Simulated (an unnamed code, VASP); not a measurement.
## Co: VASP beside the unnamed code

```xyz
1
Lattice="0.0000 1.7602 1.7602 1.7602 0.0000 1.7602 1.7602 1.7602 0.0000" Properties=species:S:1:pos:R:3 pbc="T T T"
Co    0.0000    0.0000    0.0000
```

Alike in both runs: task relaxation of cell and atoms; functional PBEsol; k mesh 20 × 20 × 20; occupations gaussian, width 0.1 eV; collinear spin.

|  | VASP | unnamed code |
| --- | --- | --- |
| version | VASP 6.6.1 | unnamed code |
| potentials or method | VASP PAW PBE potentials, release 64 (Co) | scalar-relativistic, plane waves, PAW |
| plane-wave cutoff (eV) | 600 | 420 |
| valence electrons in the cell | 9 | 17 |

VASP gave:

| Property | Result |
| --- | --- |
| gap on the k mesh at the Fermi level, each at its own relaxed structure (eV) | none |
| net moment per atom (μB) | 1.61 |
| size of the moment on the site where the two differ most (μB) | 1.62 |
| relaxed volume (Å³/atom) | 10.38 |
| relaxed length of the cell vector where the two differ most in proportion (Å) | 2.449 |

Question: Which values does the unnamed code return?

Answer: gap on the k mesh at the Fermi level, each at its own relaxed structure (eV): none; net moment per atom (μB): 1.62; size of the moment on the site where the two differ most (μB): 1.68; relaxed volume (Å³/atom): 10.43; relaxed length of the cell vector where the two differ most in proportion (Å): 2.452.

VASP's potentials were made for PBE, not for PBEsol. Site moments also hang on the region over which each program counts them. A gap of «none» marks a metal or a gap that the smearing closes. VASP's potentials hold 9 valence electrons a cell and the unnamed code's 17, so a difference there can come from the potentials and not from the codes.

Wall times: PBEsol cell relaxation in the unnamed code, 54 s on one thread of Arm Neoverse V1. The times give a sense of scale, and aren't a controlled comparison. The hosts were shared, so the times are rough. The unnamed code was a development build.
